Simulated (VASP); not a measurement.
# CO2 (I-42d) in VASP: notebook

Aim: see how the results for CO2 move with the level of theory and the settings. Levels: PBEsol, PBE+D4, PBEsol+D3(BJ). Tasks: single point.

Everything below comes from runs of VASP 6.6.1. Logs are shortened: lines on timing, memory, paths and dates and some standing lists are left out, and cuts for length are marked.

### Step 1. The cell of the first run

The structure is tetragonal, space group I-42d (No. 122). Conventional cell: a = 3.949 Å, b = 3.949 Å, c = 6.028 Å, α = 90.00°, β = 90.00°, γ = 90.00°. Within 1.9 Å of O (site symmetry 2) lie 2 C at 1.40 Å. C (site symmetry -4) has 4 O at 1.40 Å within 1.9 Å.

### Step 2. Single point, PBEsol

The input, INCAR:

```
PREC = Accurate
ENCUT = 1340
EDIFF = 1E-6
ISMEAR = -1
SIGMA = 0.05
LREAL = F
LASPH = T
NELM = 120
ALGO = Normal
ISIF = 2
LWAVE = F
LCHARG = F
GGA = PS
NBANDS = 25
GGA_COMPAT = F
```

The input, KPOINTS:

```
regular mesh
0
Gamma
  8 8 8
```

The input, POSCAR:

```
CO2
1.0
   -1.9747270000      1.9747270000      3.0140580000
    1.9747270000     -1.9747270000      3.0140580000
    1.9747270000      1.9747270000     -3.0140580000
O C
4 2
Direct
    0.8750000000      0.9597980000      0.5847980000
    0.3750000000      0.2902020000      0.4152020000
    0.0402020000      0.6250000000      0.9152020000
    0.7097980000      0.1250000000      0.0847980000
    0.0000000000      0.0000000000      0.0000000000
    0.7500000000      0.2500000000      0.5000000000
```

Potentials or basis: VASP PAW PBE potentials, release 64 (O_h, C_h).

Started as:

```sh
> cat potpaw_PBE.64/O_h/POTCAR potpaw_PBE.64/C_h/POTCAR > POTCAR
> mpirun -np 1 vasp_std > vasp.out
```

OUTCAR:

```text
PREC = Accurate
   ENCUT = 1340
   EDIFF = 1E-6
   ISMEAR = -1
   LREAL = F
   LASPH = T
   NELM = 120
   ISIF = 2
   GGA = PS

 ion  position               nearest neighbor table
   1  0.875  0.960  0.585-   5 1.40   6 1.40
   2  0.375  0.290  0.415-   5 1.40   6 1.40
   3  0.040  0.625  0.915-   6 1.40   5 1.40
   4  0.710  0.125  0.085-   5 1.40   6 1.40
   5  0.000  0.000  0.000-   1 1.40   2 1.40   4 1.40   3 1.40
   6  0.750  0.250  0.500-   1 1.40   3 1.40   4 1.40   2 1.40

  LATTYP: Found a body centered tetragonal cell.
 ALAT       =     3.9494540000
 C/A-ratio  =     1.5263162959

  Lattice vectors:

 A1 = (  -1.9747270000,   1.9747270000,   3.0140580000)
 A2 = (   1.9747270000,  -1.9747270000,   3.0140580000)
 A3 = (   1.9747270000,   1.9747270000,  -3.0140580000)

Analysis of symmetry for initial positions (statically):
=====================================================================
 Subroutine PRICEL returns:
 Original cell was already a primitive cell.

 Routine SETGRP: Setting up the symmetry group for a
 body centered tetragonal supercell.

 Subroutine GETGRP returns: Found  8 space group operations
 (whereof  4 operations were pure point group operations)
 out of a pool of 16 trial point group operations.

The static configuration has the point symmetry S_4 .
 The point group associated with its full space group is D_2d.

Analysis of symmetry for dynamics (positions and initial velocities):
=====================================================================
 Subroutine PRICEL returns:
 Original cell was already a primitive cell.

 Routine SETGRP: Setting up the symmetry group for a
 body centered tetragonal supercell.

 Subroutine GETGRP returns: Found  8 space group operations
 (whereof  4 operations were pure point group operations)
 out of a pool of 16 trial point group operations.

The dynamic configuration has the point symmetry S_4 .
 The point group associated with its full space group is D_2d.

 Subroutine INISYM returns: Found  8 space group operations
 (whereof  4 operations are pure point group operations),
 and found     1 'primitive' translations

----------------------------------------------------------------------------------------

                                     Primitive cell

  volume of cell :      47.0138

[... 97 lines left out ...]
   LREAL  =      F    real-space projection
   EDIFFG = 0.1E-04   stopping-criterion for IOM
   NSW    =      0    number of steps for IOM
   IBRION =     -1    ionic relax: 0-MD 1-quasi-New 2-CG
   NFREE  =      0    steps in history (QN), initial steepest desc. (CG)
   ISIF   =      2    stress and relaxation
   ISYM   =      2    0-nonsym 1-usesym 2-fastsym
   POTIM  = 0.5000    time-step for ionic-motion
   TEBEG  =    0.0;   TEEND  =   0.0 temperature during run
   PSTRESS=    0.0 pullay stress
   NELECT =      32.0000    total number of electrons
   NUPDOWN=      -1.0000    fix difference up-down
   EMIN   =  10.00;   EMAX   =-10.00  energy-range for DOS
   EFERMI =   0.00;   METHOD = LEGACY
   ISMEAR =    -1;   SIGMA  =   0.05  broadening in eV -4-tet -1-fermi 0-gaus
   EFERMI_NEDOS =   21; number of points for ismear=-14 and -15
   IALGO  =     38    algorithm
   IMIX   =      4    mixing-type and parameters
     AMIX     =   0.40;   BMIX     =  1.00
     AMIX_MAG =   1.60;   BMIX_MAG =  1.00
  volume/ion in A,a.u.               =       7.84        52.88
  Fermi-wavevector in a.u.,A,eV,Ry     =   1.440068  2.721333 28.215694  2.073795
  Thomas-Fermi vector in A             =   2.558853
   LORBIT       =      0    0 simple, 1 ext, 2 COOP (PROOUT), +10 PAW based schemes
   GGA     = PS    functional components
   LHFCALC =     F    Hartree Fock is set to
   AEXX    =    0.0000 exact exchange contribution
   IVDW    =     0    specifies the selected vdW correction
   LEPSILON=     F    determine dielectric tensor
   LRPA    =     F    only Hartree local field effects (RPA)
 non-spin polarized calculation
  energy-cutoff  :     1340.00
  volume of cell :       47.01
 maximum number of plane-waves:      5285
 NGX is ok and might be reduce to    50

 number of electron      32.0000000 magnetization

 Free energy of the ion-electron system (eV)
  ---------------------------------------------------
  ext. energy  EPLUGINS =         0.00000000
  ---------------------------------------------------
  free energy    TOTEN  =       -46.36794850 eV

  energy without entropy =      -46.36794850  energy(sigma->0) =      -46.36794850

 E-fermi :   4.1211     XC(G=0): -11.3779

 val. band max:        3.0126609620   @ k =   0.5000   0.5000   0.5000
 cond. band min:      10.5851336072   @ k =   0.0000   0.0000   0.0000
 fundamental gap:      7.5724726452
 Fermi energy:         4.1210804008

 k-point     1 :       0.0000    0.0000    0.0000
  band No.  band energies     occupation
      1     -20.8832      2.00000
      2     -15.7853      2.00000
      3     -15.7853      2.00000
      4     -15.1642      2.00000
      5     -11.5274      2.00000
      6      -6.6222      2.00000
[... 661 lines left out ...]
     24      17.1899      0.00000
     25      18.1295      0.00000

 [... further k-points ...]

------------------------ aborting loop because EDIFF is reached ----------------------------------------

  FORCE on cell =-STRESS in cart. coord.  units (eV):
  Direction    XX          YY          ZZ          XY          YZ          ZX
  --------------------------------------------------------------------------------------
  -------------------------------------------------------------------------------------
  Total       -1.7768405     -1.7768405     -2.2433372      0.0000000      0.0000000      0.0000000
  in kB      -60.5526717    -60.5526717    -76.4503379      0.0000000      0.0000000      0.0000000
  external PRESSURE =     -65.8518938 kB  Pullay stress =       0.0000000 kB

 VOLUME and BASIS-vectors are now :
 -----------------------------------------------------------------------------
  energy-cutoff  :     1340.00
  volume of cell :       47.01
      direct lattice vectors                 reciprocal lattice vectors
    -1.974727000  1.974727000  3.014058000     0.000000000  0.253199556  0.165889309
     1.974727000 -1.974727000  3.014058000     0.253199556  0.000000000  0.165889309
     1.974727000  1.974727000 -3.014058000     0.253199556  0.253199556  0.000000000

 POSITION                                       TOTAL-FORCE (eV/Angst)
 -----------------------------------------------------------------------------------
      1.32227      0.98736      3.76757         0.189719     -0.000000      0.000000
      0.65246      0.98736      0.75351        -0.189719      0.000000      0.000000
      2.96209      0.65246     -0.75351         0.000000     -0.189719      0.000000
     -0.98736      1.32227      2.26054         0.000000      0.189719      0.000000
      0.00000      0.00000      0.00000         0.000000     -0.000000      0.000000
     -0.00000      1.97473      1.50703         0.000000      0.000000     -0.000000
 -----------------------------------------------------------------------------------
    total drift:                               -0.000000     -0.000000     -0.000000

  FREE ENERGIE OF THE ION-ELECTRON SYSTEM (eV)
  ---------------------------------------------------
  free  energy   TOTEN  =       -46.3679485023 eV

  energy  without entropy=      -46.3679485023  energy(sigma->0) =      -46.36794850
```

OSZICAR:

```text
N       E                     dE             d eps       ncg     rms          rms(c)
DAV:   1     0.321975307876E+03    0.32198E+03   -0.31654E+04  2950   0.269E+03
DAV:   2    -0.221835683640E+02   -0.34416E+03   -0.32022E+03  4176   0.425E+02
DAV:   3    -0.486474451558E+02   -0.26464E+02   -0.26157E+02  3962   0.118E+02
DAV:   4    -0.490306959855E+02   -0.38325E+00   -0.38190E+00  3684   0.150E+01
DAV:   5    -0.490394285796E+02   -0.87326E-02   -0.87141E-02  3962   0.218E+00    0.121E+01
DAV:   6    -0.464168789027E+02    0.26225E+01   -0.52651E+00  3874   0.187E+01    0.477E+00
DAV:   7    -0.463895105427E+02    0.27368E-01   -0.66058E-01  3746   0.605E+00    0.273E+00
DAV:   8    -0.463708657739E+02    0.18645E-01   -0.68488E-02  3919   0.274E+00    0.468E-01
DAV:   9    -0.463678805849E+02    0.29852E-02   -0.14112E-02  3979   0.110E+00    0.165E-01
DAV:  10    -0.463679875464E+02   -0.10696E-03   -0.17387E-03  3923   0.352E-01    0.729E-02
DAV:  11    -0.463679432447E+02    0.44302E-04   -0.25435E-04  3902   0.138E-01    0.146E-02
DAV:  12    -0.463679483306E+02   -0.50860E-05   -0.25670E-05  3953   0.452E-02    0.387E-03
DAV:  13    -0.463679485023E+02   -0.17165E-06   -0.10047E-06  2779   0.928E-03
   1 F= -.46367949E+02 E0= -.46367949E+02  d E =-.227428E-10
```

stdout:

```text
POSCAR found type information on POSCAR O C
 POSCAR found :  2 types and       6 ions
 scaLAPACK will be used
 -----------------------------------------------------------------------------
|                                                                             |
|                                                                             |
|     You enforced a specific xc type in the INCAR file but a different       |
|     I HOPE YOU KNOW WHAT YOU ARE DOING!                                     |
|                                                                             |
 -----------------------------------------------------------------------------

 LDA part: xc-table for (Slater+PW92), standard interpolation
 POSCAR, INCAR and KPOINTS ok, starting setup
 FFT: planning ... GRIDC
 FFT: planning ... GRID_SOFT
 FFT: planning ... GRID
 WAVECAR not read
 entering main loop
```

Wall time 3.9 min (1 thread of AMD EPYC 7R13 (Zen 3), shared host); peak memory 0.43 GiB.

Results:

| Property | Result |
| --- | --- |
| Free energy | -46.3679 eV |
| Pressure | -6.6 GPa |
| Largest force | 0.190 eV/Å |
| Band gap on the k mesh | 7.57 eV (least direct gap 8.04 eV) |

Forces in eV/Å, atoms in the order of the input:
```
O    0.190  0.000  0.000
O   -0.190  0.000  0.000
O    0.000 -0.190  0.000
O    0.000  0.190  0.000
C    0.000  0.000  0.000
C    0.000  0.000  0.000
```

Stress tensor (GPa, compression positive):
```
-6.06  0.00  0.00
 0.00 -6.06  0.00
 0.00  0.00 -7.65
```

Levels at points of the mesh, in eV from the valence-band top:
```csv
k point,band 13,band 14,band 15,band 16,band 17,band 18,band 19,band 20
"(0.00, 0.00, 0.00)",-1.19,-0.87,-0.87,-0.47,7.57,9.06,9.16,9.16
"(0.50, 0.00, 0.00)",-1.71,-1.37,-0.41,-0.01,8.13,9.41,9.58,10.19
"(0.50, 0.50, 0.00)",-0.64,-0.64,-0.51,-0.51,8.80,8.80,9.84,9.84
"(0.50, 0.50, 0.50)",-2.86,-2.86,0.00,0.00,8.76,8.76,10.60,10.60
```

Caveat: the cell stands under tension; the PAW data sets were made with another functional, which shifts forces and pressure a little.

### Step 3. Single point, PBEsol

This run uses another cell than the first one, of 7.59 Å³/atom.

The input, INCAR:

```
ALGO = Normal ; EDIFF = 1E-6
ENCUT = 1340 ; GGA = PS
GGA_COMPAT = False ; ISIF = 2
ISMEAR = -1 ; LASPH = True
LCHARG = False ; LREAL = False
LWAVE = False ; NBANDS = 25
NELM = 120 ; PREC = Accurate
SIGMA = 0.05
```

The input, KPOINTS:

```
k-points
0
Gamma
  9 9 9
```

The input, POSCAR:

```
CO2
1.0
   -1.9591081673      1.9591081673      2.9681376509
    1.9591081673     -1.9591081673      2.9681376509
    1.9591081673      1.9591081673     -2.9681376509
O C
4 2
Direct
    0.8750000000      0.9577596174      0.5827596174
    0.3750000000      0.2922403826      0.4172403826
    0.0422403826      0.6250000000      0.9172403826
    0.7077596174      0.1250000000      0.0827596174
    0.0000000000      0.0000000000      0.0000000000
    0.7500000000      0.2500000000      0.5000000000
```

Potentials or basis: VASP PAW PBE potentials, release 64 (O_h, C_h).

Started as:

```sh
> cat potpaw_PBE.64/O_h/POTCAR potpaw_PBE.64/C_h/POTCAR > POTCAR
> mpirun -np 1 vasp_std > vasp.out
```

Run time: 4.7 min. Hardware: 1 thread of Intel Xeon Platinum 8259CL at 2.50GHz (Skylake/Cascade Lake), shared host; peak memory 0.48 GiB.

It converged, with:

| Item | Value |
| --- | --- |
| Free energy | -46.3925 eV |
| Pressure | 0.0 GPa |
| Largest force | 0.026 eV/Å |
| Band gap on the k mesh | 7.65 eV (least direct gap 8.06 eV) |

Forces on the atoms (eV/Å):
```
O   -0.026  0.000  0.000
O    0.026  0.000  0.000
O    0.000  0.026  0.000
O    0.000 -0.026  0.000
C    0.000  0.000  0.000
C    0.000  0.000  0.000
```

Stress tensor (GPa, compression positive):
```
 0.02  0.00  0.00
 0.00  0.02  0.00
 0.00  0.00 -0.12
```

Levels at points of the mesh, in eV from the valence-band top:
| k point | band 13 | band 14 | band 15 | band 16 | band 17 | band 18 | band 19 | band 20 |
| --- | --- | --- | --- | --- | --- | --- | --- | --- |
| (0.00, 0.00, 0.00) | -1.26 | -0.87 | -0.87 | -0.41 | 7.65 | 9.50 | 9.50 | 9.52 |

Caveat: the PAW data sets were made with another functional, which shifts forces and pressure a little.

### Step 4. Single point, PBEsol

This run uses another cell than the first one, of 7.68 Å³/atom.

The input, INCAR:

```
SYSTEM = CO2
PREC = Accurate
ENCUT = 1340
EDIFF = 1E-6
ISMEAR = -1
SIGMA = 0.05
LREAL = .FALSE.
LASPH = .TRUE.
NELM = 120
ALGO = Normal
ISIF = 2
LWAVE = .FALSE.
LCHARG = .TRUE.
GGA = PS
LELF = .TRUE.
LVHAR = .TRUE.
NBANDS = 25
GGA_COMPAT = .FALSE.
```

The input, KPOINTS:

```
regular mesh
0
G
  8 8 8
  0 0 0
```

The input, POSCAR:

```
CO2
1.0
   -1.9747270000      1.9747270000      2.9537768400
    1.9747270000     -1.9747270000      2.9537768400
    1.9747270000      1.9747270000     -2.9537768400
O C
4 2
Direct
    0.8750000000      0.9597980000      0.5847980000
    0.3750000000      0.2902020000      0.4152020000
    0.0402020000      0.6250000000      0.9152020000
    0.7097980000      0.1250000000      0.0847980000
    0.0000000000      0.0000000000      0.0000000000
    0.7500000000      0.2500000000      0.5000000000
```

Started as:

```sh
> cat potpaw_PBE.64/O_h/POTCAR potpaw_PBE.64/C_h/POTCAR > POTCAR
> mpirun -np 1 vasp_std > vasp.out
```

Run time: 6.2 min. Hardware: 1 thread of AMD EPYC 7R43 (Zen 3), shared host; peak memory 0.42 GiB.

It converged, with:

```yaml
Free_energy: -46.3898 eV
Pressure: -1.6 GPa
Largest_force: 0.013 eV/Å
Band_gap_on_the_k_mesh: 7.60 eV (least direct gap 8.02 eV)
```

Forces in eV/Å, atoms in the order of the input:
```
O    0.013  0.000  0.000
O   -0.013  0.000  0.000
O    0.000 -0.013  0.000
O    0.000  0.013  0.000
C    0.000  0.000  0.000
C    0.000  0.000  0.000
```

Stress tensor (GPa, compression positive):
```
-2.07  0.00  0.00
 0.00 -2.07  0.00
 0.00  0.00 -0.77
```

Levels at points of the mesh, in eV from the valence-band top:
```tsv
k point	band 13	band 14	band 15	band 16	band 17	band 18	band 19	band 20
(0.00, 0.00, 0.00)	-1.26	-0.92	-0.92	-0.42	7.60	9.39	9.44	9.44
(0.50, 0.00, 0.00)	-1.73	-1.43	-0.45	0.00	8.36	9.55	9.81	10.43
(0.50, 0.50, 0.00)	-0.69	-0.69	-0.53	-0.53	9.05	9.05	9.98	9.98
(0.50, 0.50, 0.50)	-2.90	-2.90	-0.02	-0.02	8.98	8.98	10.80	10.80
```

Caveat: the PAW data sets were made with another functional, which shifts forces and pressure a little. A k mesh can miss the band edges.

### Step 5. Single point, PBE+D4

This run uses another cell than the first one, of 7.70 Å³/atom.

The input, INCAR:

```
  PREC = Accurate
  ENCUT = 1340
  EDIFF = 1E-6
  ISMEAR = -1
  SIGMA = 0.05
  LREAL = F
  LASPH = T
  NELM = 120
  ALGO = Normal
  ISIF = 2
  LWAVE = F
  LCHARG = F
  GGA = PE
  IVDW = 13
  NBANDS = 25
  GGA_COMPAT = F
```

The input, KPOINTS:

```
Automatic mesh
0
Gamma
  9 9 9
```

The input, POSCAR:

```
CO2
1.0
   -1.9665730248      1.9665730248      2.9867518244
    1.9665730248     -1.9665730248      2.9867518244
    1.9665730248      1.9665730248     -2.9867518244
O C
4 2
Direct
    0.8750000000      0.9575468462      0.5825468462
    0.3750000000      0.2924531538      0.4174531538
    0.0424531538      0.6250000000      0.9174531538
    0.7075468462      0.1250000000      0.0825468462
    0.0000000000      0.0000000000      0.0000000000
    0.7500000000      0.2500000000      0.5000000000
```

Started as:

```sh
> cat potpaw_PBE.64/O_h/POTCAR potpaw_PBE.64/C_h/POTCAR > POTCAR
> mpirun -np 1 vasp_std > vasp.out
```

It took 5.7 min on 1 thread of Intel Xeon Platinum 8375C at 2.90GHz (Ice Lake), shared host; peak memory 0.51 GiB.

The run converged. Its results:

```
Free energy                : -44.4673 eV
Pressure                   : -0.4 GPa
Largest force              : 0.004 eV/Å
Band gap on the k mesh     : 7.73 eV (least direct gap 8.13 eV)
Dispersion energy per atom : -0.129 eV
```

Forces on the atoms (eV/Å):
```
O   -0.004  0.000  0.000
O    0.004  0.000  0.000
O    0.000  0.004  0.000
O    0.000 -0.004  0.000
C    0.000  0.000  0.000
C    0.000  0.000  0.000
```

Stress tensor (GPa, compression positive):
```
-0.32  0.00  0.00
 0.00 -0.32  0.00
 0.00  0.00 -0.41
```

Levels at points of the mesh, in eV from the valence-band top:
```
           k point  band 14  band 15  band 16  band 17  band 18  band 19
(0.00, 0.00, 0.00)    -0.84    -0.84    -0.40     7.73     9.31     9.39
```

### Step 6. Single point, PBEsol+D3(BJ)

This run uses another cell than the first one, of 7.52 Å³/atom.

The input, INCAR:

```
ALGO = Normal
EDIFF = 1E-6
ENCUT = 1340
GGA = PS
GGA_COMPAT = False
ISIF = 2
ISMEAR = -1
IVDW = 12
LASPH = True
LCHARG = True
LELF = True
LREAL = False
LVHAR = True
LWAVE = False
NBANDS = 25
NELM = 120
PREC = Accurate
SIGMA = 0.05
```

The input, KPOINTS:

```
k-points
0
Gamma
  9 9 9
```

The input, POSCAR:

```
CO2
1.0
   -1.9502647941      1.9502647941      2.9649579569
    1.9502647941     -1.9502647941      2.9649579569
    1.9502647941      1.9502647941     -2.9649579569
O C
4 2
Direct
    0.8750000000      0.9560265991      0.5810265991
    0.3750000000      0.2939734009      0.4189734009
    0.0439734009      0.6250000000      0.9189734009
    0.7060265991      0.1250000000      0.0810265991
    0.0000000000      0.0000000000      0.0000000000
    0.7500000000      0.2500000000      0.5000000000
```

Potentials or basis: VASP PAW PBE potentials, release 64 (O_h, C_h).

Started as:

```sh
> cat potpaw_PBE.64/O_h/POTCAR potpaw_PBE.64/C_h/POTCAR > POTCAR
> mpirun -np 1 vasp_std > vasp.out
```

Run time: 6.4 min. Hardware: 1 thread of AMD EPYC 7R13 (Zen 3), shared host; peak memory 0.46 GiB.

The run converged. Its results:

```
Free energy                : -46.8037 eV
Pressure                   : 0.0 GPa
Largest force              : 0.028 eV/Å
Band gap on the k mesh     : 7.66 eV (least direct gap 8.05 eV)
Dispersion energy per atom : -0.069 eV
```

Forces on the atoms (eV/Å):
```
O   -0.028  0.000  0.000
O    0.028  0.000  0.000
O    0.000  0.028  0.000
O    0.000 -0.028  0.000
C    0.000  0.000  0.000
C    0.000  0.000  0.000
```

Stress tensor (GPa, compression positive):
```
 0.03  0.00  0.00
 0.00  0.03  0.00
 0.00  0.00 -0.13
```

Levels at points of the mesh, in eV from the valence-band top:
```tsv
k point	band 12	band 13	band 14	band 15	band 16	band 17	band 18	band 19	band 20	band 21
(0.00, 0.00, 0.00)	-1.30	-1.30	-0.85	-0.85	-0.39	7.66	9.58	9.58	9.62	12.42
```

Caveat: the PAW data sets were made with another functional, which shifts forces and pressure a little. A k mesh can miss the band edges.

### Step 7. Summary

```csv
level,cell,k mesh,gap on the mesh (eV),pressure (GPa),largest force (eV/Å)
PBEsol,"a = 4.109 Å, angles 122.6, 122.6, 85.6°, 6 atoms, atomic positions A",8 × 8 × 8,7.57,-6.6,0.19
PBEsol,"a = 4.060 Å, angles 122.3, 122.3, 86.1°, 6 atoms, atomic positions B",9 × 9 × 9,7.65,0.0,0.03
PBEsol,"a = 4.065 Å, angles 121.9, 121.9, 86.8°, 6 atoms, atomic positions A",8 × 8 × 8,7.60,-1.6,0.01
PBE+D4,"a = 4.081 Å, angles 122.4, 122.4, 85.9°, 6 atoms, atomic positions C",9 × 9 × 9,7.73,-0.4,-
PBEsol+D3(BJ),"a = 4.049 Å, angles 122.4, 122.4, 85.9°, 6 atoms, atomic positions D",9 × 9 × 9,7.66,0.0,0.03
```

Alike in all rows: task single point; potentials or basis VASP PAW PBE potentials, release 64 (O_h, C_h); no spin polarisation; cutoff (eV) 1340; smearing fermi-dirac 0.05 eV.

Caveats: the PAW data sets were made with another functional, which shifts forces and pressure a little (at least some runs); the cell stands under tension (at least some runs).

Absolute energies hang on the potentials; compare differences alone.
